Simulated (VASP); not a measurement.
# Si30As (a cell with a defect) in VASP: a series of runs

The runs below take Si30As (a cell with a defect) through single point, with PBE.

Program: VASP 6.6.1. These are calculated values, not measurements. Logs are shortened: lines on timing, memory, paths and dates and some standing lists are left out, and cuts for length are marked.

### Step 1. The cell of the first run

The cell holds a defect, 31 atoms: a = 9.474 Å, b = 9.474 Å, c = 9.474 Å, α = 109.47°, β = 109.47°, γ = 109.47°.

### Step 2. Single point, PBE, collinear spin

Contents of INCAR:

```
SYSTEM = Si30As
ALGO     = Normal         ! electronic algorithm
EDIFF    = 1E-6           ! SCF threshold, eV
ENCUT    = 400            ! plane-wave cutoff, eV
GGA      = PE             ! functional
GGA_COMPAT= .FALSE.      
ISIF     = 2              ! what is computed and relaxed
ISMEAR   = -1             ! smearing method
ISPIN    = 2              ! spin polarisation
LASPH    = .TRUE.         ! aspherical terms in the spheres
LCHARG   = .TRUE.         ! write CHGCAR
LELF     = .TRUE.         ! ELF
LORBIT   = 11             ! projections on sites
LREAL    = Auto         
LVHAR    = .TRUE.       
LWAVE    = .FALSE.        ! write WAVECAR
MAGMOM   = 0.01 0.01 0 0.01 0.01 0 0 0.01 0.01 0 0.01 0 0.02 0.01 0.01 0 0.14 0.01 0.01 0 0 0 0.01 0.03 0.01 0.01 0.01 0.01 0.01 0.02 0.04 ! initial moments
NBANDS   = 88             ! bands
NELM     = 200            ! most SCF steps
NUPDOWN  = 1.0            ! fixed moment
PREC     = Accurate       ! precision mode
SIGMA    = 0.01           ! smearing width, eV
```

Contents of KPOINTS:

```
k-points
0
G
  1 1 1
  0 0 0
```

Contents of POSCAR:

```
Si30As
1.0
   -5.4697269700      5.4697269700      5.4697269700
    5.4697269700     -5.4697269700      5.4697269700
    5.4697269700      5.4697269700     -5.4697269700
Si As
30 1
Direct
   -0.0024478370      0.0078210485      0.2488253998
   -0.0052072069      0.2477717823      0.0066884508
   -0.0042902507      0.5015112299      0.7415046532
   -0.0033870978      0.7401480955      0.5009817702
    0.2557570986      0.0016672679     -0.0004431665
    0.2461014064      0.2578906603      0.7525218393
    0.2465318667      0.7541524509      0.2564910475
    0.4923018123     -0.0009204299      0.7429546342
    0.4883748338      0.1682671740      0.5029425628
    0.4900277500      0.5031791377      0.1747684126
    0.4901287605      0.7423173080     -0.0023464608
    0.7612051795      0.0013018017      0.5006014039
    0.7492853889      0.2578084807      0.2573454777
    0.7587370490      0.5030378143      0.0002517493
    0.7983667236      0.8137829410      0.8122223512
    0.0094728677     -0.0032255723      0.4989066209
    0.0049280339      0.2628037026      0.2652619606
    0.0067205365      0.5002053146     -0.0040384100
   -0.0020280720      0.7529275268      0.7542433146
    0.2331056023     -0.0064163166      0.2363332772
    0.2376067411      0.2421326526     -0.0031607611
    0.2435348249      0.4995536368      0.7364769799
    0.2495411576      0.7418633548      0.5014875541
    0.5066895505      0.0015765869      0.0001301710
    0.4967587989      0.2585881357      0.7671923156
    0.4970808442      0.7637942484      0.2614767625
    0.7396505387      0.0064780199      0.7422705964
    0.7511692124      0.2472237659      0.5014025408
    0.7472449763      0.4998545659      0.2454219392
    0.7443256350      0.7480926420      0.0083001401
    0.3032740956      0.5043086273      0.5004024908
```

Potentials or basis: VASP PAW PBE potentials, release 64 (Si, As).

Run with:

```bash
> cat potpaw_PBE.64/Si/POTCAR potpaw_PBE.64/As/POTCAR > POTCAR
> mpirun -np 1 vasp_gam > vasp.out
```

OUTCAR:

```text
SYSTEM = Si30As
   EDIFF = 1E-6
   ENCUT = 400
   GGA = PE
   ISIF = 2
   ISMEAR = -1
   ISPIN = 2
   LASPH = .TRUE.
   LORBIT = 11
   LREAL = Auto
   NELM = 200
   NUPDOWN = 1.0
   PREC = Accurate

 ion  position               nearest neighbor table
   1  0.998  0.008  0.249-  20 2.32  17 2.34  16 2.37  30 2.38
   2  0.995  0.248  0.007-  21 2.35  17 2.37  18 2.39  27 2.41
   3  0.996  0.502  0.742-  28 2.34  19 2.34  22 2.37  18 2.38
   4  0.997  0.740  0.501-  29 2.36  19 2.36  23 2.39  16 2.40
   5  0.256  0.002  1.000-  20 2.35  21 2.35  24 2.38  19 2.38
   6  0.246  0.258  0.753-  25 2.33  22 2.35  16 2.38  21 2.39
   7  0.247  0.754  0.256-  26 2.33  23 2.35  20 2.38  18 2.39
   8  0.492  0.999  0.743-  27 2.32  23 2.35  25 2.38  24 2.39
   9  0.488  0.168  0.503-  25 2.32  20 2.33  28 2.36
  10  0.490  0.503  0.175-  21 2.30  26 2.30  29 2.32
  11  0.490  0.742  0.998-  30 2.36  22 2.37  24 2.40  26 2.42
  12  0.761  0.001  0.501-  26 2.35  27 2.35  28 2.36  16 2.37
  13  0.749  0.258  0.257-  29 2.34  28 2.34  17 2.38  24 2.39
  14  0.759  0.503  0.000-  25 2.35  30 2.35  29 2.37  18 2.37
  15  0.798  0.814  0.812-  30 2.30  27 2.31  19 2.33
  16  0.009  0.997  0.499-  12 2.37   1 2.37   6 2.38   4 2.40
  17  0.005  0.263  0.265-   1 2.34   2 2.37  13 2.38  31 2.51
  18  0.007  0.500  0.996-  14 2.37   3 2.38   7 2.39   2 2.39
  19  0.998  0.753  0.754-  15 2.33   3 2.34   4 2.36   5 2.38
  20  0.233  0.994  0.236-   1 2.32   9 2.33   5 2.35   7 2.38
  21  0.238  0.242  0.997-  10 2.30   5 2.35   2 2.35   6 2.39
  22  0.244  0.500  0.736-   6 2.35   3 2.37  11 2.37  31 2.49
  23  0.250  0.742  0.501-   8 2.35   7 2.35   4 2.39  31 2.46
  24  0.507  0.002  0.000-   5 2.38   8 2.39  13 2.39  11 2.40
  25  0.497  0.259  0.767-   9 2.32   6 2.33  14 2.35   8 2.38
  26  0.497  0.764  0.261-  10 2.30   7 2.33  12 2.35  11 2.42
  27  0.740  0.006  0.742-  15 2.31   8 2.32  12 2.35   2 2.41
  28  0.751  0.247  0.501-   3 2.34  13 2.34   9 2.36  12 2.36
  29  0.747  0.500  0.245-  10 2.32  13 2.34   4 2.36  14 2.37
  30  0.744  0.748  0.008-  15 2.30  14 2.35  11 2.36   1 2.38
  31  0.303  0.504  0.500-  23 2.46  22 2.49  17 2.51

  LATTYP: Found a body centered cubic cell.
 ALAT       =    10.9394539400

  Lattice vectors:

 A1 = (  -5.4697269700,   5.4697269700,   5.4697269700)
 A2 = (   5.4697269700,  -5.4697269700,   5.4697269700)
 A3 = (   5.4697269700,   5.4697269700,  -5.4697269700)

Analysis of symmetry for initial positions (statically):
=====================================================================
 Subroutine PRICEL returns:
 Original cell was already a primitive cell.

 Routine SETGRP: Setting up the symmetry group for a
 body centered cubic supercell.

 Subroutine GETGRP returns: Found  1 space group operations
 (whereof  1 operations were pure point group operations)
 out of a pool of 48 trial point group operations.

The static configuration has the point symmetry C_1 .

Analysis of symmetry for dynamics (positions and initial velocities):
=====================================================================
 Subroutine PRICEL returns:
 Original cell was already a primitive cell.

 Routine SETGRP: Setting up the symmetry group for a
 body centered cubic supercell.

 Subroutine GETGRP returns: Found  1 space group operations
 (whereof  1 operations were pure point group operations)
 out of a pool of 48 trial point group operations.

The dynamic configuration has the point symmetry C_1 .

Analysis of structural, dynamic, and magnetic symmetry:
=====================================================================
 Subroutine PRICEL returns:
 Original cell was already a primitive cell.

 Routine SETGRP: Setting up the symmetry group for a
 body centered cubic supercell.

 Subroutine GETGRP returns: Found  1 space group operations
 (whereof  1 operations were pure point group operations)
 out of a pool of 48 trial point group operations.

The overall configuration has the point symmetry C_1 .

 Subroutine INISYM returns: Found  1 space group operations
[... 44 lines left out ...]
  ---------------------------------------------------
  free energy    TOTEN  =      -161.44828757 eV

  energy without entropy =     -161.44826916  energy(sigma->0) =     -161.44827837

 E-fermi :   5.1994     XC(G=0):  -9.1934

 val. band max:        5.8336797240   @ k =   0.0000   0.0000   0.0000
 cond. band min:       6.0201787428   @ k =   0.0000   0.0000   0.0000
 fundamental gap:      0.1864990188
 Fermi energy:         5.9269292335

 spin component 1

 k-point     1 :       0.0000    0.0000    0.0000
  band No.  band energies     occupation
      1      -6.7218      1.00000
      2      -5.8312      1.00000
      3      -4.8612      1.00000
      4      -4.8287      1.00000
      5      -4.6875      1.00000
      6      -4.6644      1.00000
[... 66 lines left out ...]
     73       7.4530      0.00000
     74       7.4695      0.00000
 Fermi energy:         5.1994061548

 spin component 2

 k-point     1 :       0.0000    0.0000    0.0000
  band No.  band energies     occupation
      1      -6.6938      1.00000
      2      -5.8143      1.00000
      3      -4.8315      1.00000
      4      -4.7950      1.00000
      5      -4.6541      1.00000
      6      -4.6349      1.00000
[... 66 lines left out ...]
     73       7.5132      0.00000
     74       7.5145      0.00000
 [bands above 74 left out]

------------------------ aborting loop because EDIFF is reached ----------------------------------------

  FORCE on cell =-STRESS in cart. coord.  units (eV):
  Direction    XX          YY          ZZ          XY          YZ          ZX
  --------------------------------------------------------------------------------------
  -------------------------------------------------------------------------------------
  Total        0.0799087      0.6853717     -2.0509080     -3.3768278      0.6691823     -0.7396235
  in kB        0.1955905      1.6775667     -5.0199549     -8.2653750      1.6379403     -1.8103575
  external PRESSURE =      -1.0489326 kB  Pullay stress =       0.0000000 kB

 VOLUME and BASIS-vectors are now :
 -----------------------------------------------------------------------------
  energy-cutoff  :      400.00
  volume of cell :      654.57
      direct lattice vectors                 reciprocal lattice vectors
    -5.469726970  5.469726970  5.469726970     0.000000000  0.091412241  0.091412241
     5.469726970 -5.469726970  5.469726970     0.091412241  0.000000000  0.091412241
     5.469726970  5.469726970 -5.469726970     0.091412241  0.091412241  0.000000000

 POSITION                                       TOTAL-FORCE (eV/Angst)
 -----------------------------------------------------------------------------------
     -4.05255      6.77457      4.13811        -0.009358     -0.000637     -0.001754
     -4.04942      4.12258      6.75990        -0.018457     -0.011268     -0.000983
      1.35270      6.75896      4.13356         0.001040      0.000282     -0.007687
      1.33744      4.14303      6.75937         0.022344     -0.030896     -0.001299
      4.07750      6.85710     -4.05926        -0.010385      0.024150      0.012147
      4.18057      4.05160     -1.35939        -0.001921      0.010471      0.007883
[... 23 lines left out ...]
      0.06600      0.02480      8.11772        -0.002039      0.006589     -0.014404
      3.83667      1.63746      1.68019         0.026011     -0.043679     -0.116434
 -----------------------------------------------------------------------------------
    total drift:                               -0.001888      0.000405     -0.007628

  FREE ENERGIE OF THE ION-ELECTRON SYSTEM (eV)
  ---------------------------------------------------
  free  energy   TOTEN  =      -161.4482875736 eV

  energy  without entropy=     -161.4482691614  energy(sigma->0) =     -161.44827837

 total charge

# of ion       s       p       d       tot
------------------------------------------
    1        0.741   0.930   0.000   1.671
    2        0.756   0.910   0.000   1.666
    3        0.737   0.942   0.000   1.679
    4        0.753   0.927   0.000   1.680
    5        0.742   0.926   0.000   1.667
    6        0.745   0.923   0.000   1.669
[... 23 lines left out ...]
   30        0.744   0.936   0.000   1.680
   31        1.278   1.412   0.033   2.723
--------------------------------------------------
tot         23.773  29.009   0.033  52.816

 magnetization (x)

# of ion       s       p       d       tot
------------------------------------------
    1        0.001  -0.001   0.000  -0.000
    2        0.016  -0.001   0.000   0.015
    3        0.001  -0.002   0.000  -0.001
    4        0.019  -0.001   0.000   0.019
    5       -0.001  -0.002   0.000  -0.003
    6        0.005  -0.000   0.000   0.004
[... 23 lines left out ...]
   30        0.000   0.003   0.000   0.004
   31        0.000  -0.002   0.001  -0.000
--------------------------------------------------
tot          0.095   0.067   0.001   0.162
```

It took 5.5 min on 1 thread of Intel Xeon (Emerald Rapids), shared host; peak memory 0.72 GiB.

What came out:

| Quantity | Value |
| --- | --- |
| Free energy | -161.4483 eV |
| Pressure | -0.1 GPa |
| Largest force | 0.132 eV/Å |
| Net moment | 1.00 μB per cell |
| Valence electrons inside the program's atomic spheres | Si 1.67, 1.68, 1.65, 1.66, 1.64 (each value once); As 2.72 |

Forces on the atoms (eV/Å):
```
Si  -0.009 -0.001 -0.002
Si  -0.018 -0.011 -0.001
Si   0.001  0.000 -0.008
Si   0.022 -0.031 -0.001
Si  -0.010  0.024  0.012
Si  -0.002  0.010  0.008
Si  -0.007  0.017 -0.007
Si  -0.010  0.004 -0.019
Si   0.039 -0.064  0.049
Si  -0.044 -0.013  0.011
Si   0.007  0.006 -0.008
Si   0.008 -0.012 -0.004
Si  -0.002  0.021  0.024
Si  -0.020 -0.002 -0.001
Si   0.055  0.092  0.078
Si   0.019 -0.016  0.009
Si  -0.024 -0.002  0.011
Si  -0.001  0.002  0.007
Si  -0.008  0.022  0.021
Si  -0.015  0.005 -0.010
Si  -0.016  0.001 -0.005
Si   0.023  0.013 -0.019
Si   0.031 -0.036 -0.019
Si   0.005  0.027  0.021
Si  -0.020  0.002 -0.002
Si  -0.007  0.014 -0.006
Si  -0.012 -0.017 -0.013
Si   0.007 -0.014 -0.002
Si  -0.015 -0.004  0.006
Si  -0.002  0.007 -0.014
As   0.026 -0.044 -0.116
```

Stress tensor (GPa, compression positive):
```
 0.02 -0.83 -0.18
-0.83  0.17  0.16
-0.18  0.16 -0.50
```

Caveat: the k points lie up to 0.81 Å⁻¹ apart, too coarse for converged energies, forces and pressures; the total moment is fixed, so each spin has its own Fermi level and the state may be an excited one.

(Part 1 of 2 ends here.)
